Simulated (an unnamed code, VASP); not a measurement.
# B2P3 in VASP and in the unnamed code

```
B P
1.0
     2.51931   -2.81938    0.00000
     2.51931    2.81938    0.00000
     0.00000    0.00000    6.25364
B P
2 3
Direct
  0.00000 0.00000 0.28339
  0.00000 0.00000 0.71661
  0.24484 0.75516 0.50000
  0.75516 0.24484 0.50000
  0.00000 0.00000 0.00000
```

Alike in both runs: functional PBE; k mesh 6 × 6 × 4; occupations gaussian, width 0.1 eV; no spin polarisation.

The unnamed code relaxed the structure, and its values are those at the end. VASP's run is a single point on that final structure, the one shown.

```csv
,VASP,unnamed code
version,VASP 6.6.1,unnamed code
potentials or method,"VASP PAW PBE potentials, release 64 (B, P)","scalar-relativistic, plane waves, PAW"
plane-wave cutoff (eV),520,420
valence electrons in the cell,21,21
```

The unnamed code gave:

* gap on the k mesh at the Fermi level (eV): none
* pressure (GPa): 0.0
* rms of the force components (eV/Å): 0.005

**Question.** What did VASP give for the same quantities?

**Answer.** gap on the k mesh at the Fermi level (eV): none; pressure (GPa): -0.1; rms of the force components (eV/Å): 0.008.

A gap of «none» marks a metal or a gap that the smearing closes.

Run times:

- unnamed code: 40 s of wall time on 1 thread of an Arm Neoverse V1, started by `dft run input.yaml --threads 1 --pin off --max-ram 2560MiB --backend cpu --events-out ev --progress --plain --runs-dir out`.

Each run was timed once on a host shared with other jobs, which can slow it. The unnamed code's time covers its whole relaxation, of 10 steps. The unnamed code was a development build.
